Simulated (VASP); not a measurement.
Write the native input for VASP 6.6.1 that does the following.

| Item | Value |
| --- | --- |
| Task | single point |
| Functional | PBE |
| Potentials or basis | VASP PAW PBE potentials, release 64 (Cd, H) |
| Cutoff | 520 eV |
| k mesh | 6 × 6 × 4 |
| Occupations | gaussian, width 0.1 eV |
| Spin | no spin polarisation |
| Dipole correction | no |
| Further INCAR settings | ALGO = Normal; EDIFF = 1e-06; NBANDS = 16 |

The structure of CdH3 lies in POSCAR:

```
CdH3
1.0
    3.4748235800      0.0000000000      0.0000000000
   -1.7374117900      3.0092854900      0.0000000000
    0.0000000000      0.0000000000      4.6165597400
Cd H
1 3
Direct
    0.0000000000      0.0000000000      0.0000000000
    0.4163953900      0.0000000000      0.5000000000
    0.0000000000      0.4163953900      0.5000000000
    0.5836046100      0.5836046100      0.5000000000
```

The cell was generated, and may not be a known phase.

One way to write it, as run:

INCAR

```
ALGO     = Normal         # electronic algorithm
EDIFF    = 1E-6           # SCF threshold, eV
ENCUT    = 520            # plane-wave cutoff, eV
GGA      = PE             # functional
ISIF     = 2              # what is computed and relaxed
ISMEAR   = 0              # smearing method
LASPH    = True           # aspherical terms in the spheres
LCHARG   = True           # write CHGCAR
LELF     = True           # ELF
LREAL    = False          # projectors in reciprocal space
LVHAR    = True         
LWAVE    = False          # write WAVECAR
NBANDS   = 16             # bands
NELM     = 100            # most SCF steps
PREC     = Accurate       # precision mode
SIGMA    = 0.1            # smearing width, eV
```

KPOINTS

```
k-points
0
Gamma
  6 6 4
```

Potentials or basis: VASP PAW PBE potentials, release 64 (Cd, H).

The run is started by

```console
$ cat potpaw_PBE.64/Cd/POTCAR potpaw_PBE.64/H/POTCAR > POTCAR
$ mpirun -np 1 vasp_std > vasp.out
```

Results of the run:

```json
{
 "Pressure": "-9.8 GPa",
 "Largest force": "0.538 eV/Å",
 "Band gap on the k mesh": "zero (an odd number of electrons rules out a gap without spin polarisation)"
}
```

Caveat: the stress differs along the axes, from -13 to -3 GPa; an odd number of electrons without spin polarisation forces a metal; a magnetic or distorted state may lie lower.

It took 13 s on 1 thread of Intel Xeon 8481C, with other jobs on the host, peak memory 0.17 GiB.
